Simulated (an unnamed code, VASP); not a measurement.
# BaTiO3: VASP beside the unnamed code

```
Ba Ti O
1.0
     2.78817    1.58110    2.27313
    -2.86717    1.63765    2.32968
     0.00947   -3.28829    2.35038
Ba Ti O
1 1 3
Direct
  0.00000 0.00000 0.00000
  0.51400 0.51400 0.51400
  0.49160 0.49160 0.98150
  0.49160 0.98150 0.49160
  0.98150 0.49160 0.49160
```

Change from the starting cell: equal xy, yz and zx shear strains of -2 %.

Alike in both runs: task single point; functional PBE; k mesh 9 × 9 × 9; occupations fermi-dirac, width 0.05 eV; no spin polarisation.

```csv
,VASP,unnamed code
version,VASP 6.6.1,unnamed code
potentials or method,"VASP PAW PBE potentials, release 64 (Ba_sv, Ti_sv, O), cutoff 520 eV","all-electron LAPW, scalar-relativistic"
```

|  | VASP | unnamed code | unnamed code less VASP |
| --- | --- | --- | --- |
| gap on the k mesh at the Fermi level (eV) | 2.34 | 2.39 | +0.049 |
| pressure (GPa) | 7.1 | 5.2 | -1.83 |
| traceless stress, the component that is largest in VASP (GPa) | 2.28 | 2.20 | -0.076 |
| rms of the force components (eV/Å) | 0.169 | 0.153 | -0.0166 |

Atom by atom the forces differ by 0.029 eV/Å (rms over components). The unnamed code ran all-electron here, and VASP with PAW potentials.

Neither program's run includes spin-orbit coupling.

Cost of the runs:

- unnamed code: 12 min of wall time on 2 threads of an Arm Neoverse V1, started by `dft run input.yaml --threads 2 --pin off --max-ram 6144MiB --backend cpu --events-out ev --progress --plain --runs-dir out`.

Each run was timed once on a shared host, so it is rough. A run may also have computed things that aren't shown. The unnamed code was a development build.
